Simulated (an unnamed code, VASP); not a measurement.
**LiC3 in VASP and in the unnamed code**

Contents of INCAR:

```
SYSTEM = LiC3
PREC = Accurate ; ENCUT = 600
EDIFF = 1E-6 ; ISMEAR = 0
SIGMA = 0.1 ; LREAL = .False.
LASPH = .True. ; NELM = 80
ALGO = Normal ; ISIF = 3
LWAVE = .False. ; LCHARG = .False.
GGA = PE ; IBRION = 2
NSW = 90 ; EDIFFG = -0.04
```

File KPOINTS:

```
regular mesh
0
Gamma
  6 6 6
  0 0 0
```

The input POSCAR:

```
LiC3
1.0
    3.2408255504      0.0000000000      0.0000000000
    0.0000000000      3.2408255504      0.0000000000
    0.0000000000      0.0000000000      3.2408255504
Li C
1 3
Direct
    0.0000000000      0.0000000000      0.0000000000
    0.0000000000      0.5000000000      0.5000000000
    0.5000000000      0.0000000000      0.5000000000
    0.5000000000      0.5000000000      0.0000000000
```

Input for the unnamed code:

```yaml
crystal:
  lattice:
    - [3.2408255504, 0.0, 0.0]
    - [0.0, 3.2408255504, 0.0]
    - [0.0, 0.0, 3.2408255504]
  atoms:
    - { symbol: Li, position: [0.0, 0.0, 0.0] }
    - { symbol: C, position: [0.0, 0.5, 0.5] }
    - { symbol: C, position: [0.5, 0.0, 0.5] }
    - { symbol: C, position: [0.5, 0.5, 0.0] }
basis:
  ecutwfc: 420
kpoints:
  mp_grid: { grid: [6, 6, 6] }
hamiltonian:
  xc: pbe
scf:
  occupations: { method: gaussian, width: 0.1 }
  lower_state_search: "off"
output:
  forces: true
  stress: true
  eigenvalues: true
relax:
  adjacent_minimum: "off"
  f_tol: 0.04
  max_steps: 70
  cell: { stress_tol: 0.4 }
```

Alike in both runs: task relaxation of cell and atoms; functional PBE; k mesh 6 × 6 × 6; occupations gaussian, width 0.1 eV; no spin polarisation.

|  | VASP | unnamed code |
| --- | --- | --- |
| version | VASP 6.6.1 | unnamed code |
| potentials or method | VASP PAW PBE potentials, release 64 (Li_sv, C), cutoff 600 eV | scalar-relativistic, plane waves, PAW |
| valence electrons in the cell | 15 | 15 |

|  | VASP | unnamed code | unnamed code less VASP |
| --- | --- | --- | --- |
| gap on the k mesh at the Fermi level, each at its own relaxed structure (eV) | none | none | - |
| relaxed volume (Å³/atom) | 6.96 | 6.94 | -0.026 |
| relaxed length of the cell vector where the two differ most in proportion (Å) | 3.031 | 3.027 | -0.0037 |

A gap of «none» marks a metal or a gap that the smearing closes.

Noted on VASP's run: the cutoff is under 1.25 times that of the potentials, so the pressure is a little rough; the volume moved by over 15 %.

Run times:

|  | VASP | unnamed code |
| --- | --- | --- |
| wall time | not given | 5.4 s |
| run on | 1 core | 1 thread |
| processor | Intel Xeon Platinum 8259CL (Skylake/Cascade Lake) | Arm Neoverse V1 |
| launch command | `mpirun -np 1 vasp_std > vasp.out` | `dft run input.yaml --threads 1 --pin off --max-ram 2560MiB --backend cpu --events-out ev --progress --plain --runs-dir out` |

Each time is that of a single run on a shared host, so it is rough. The unnamed code's time covers its whole relaxation, of 7 steps. The unnamed code was a development build.
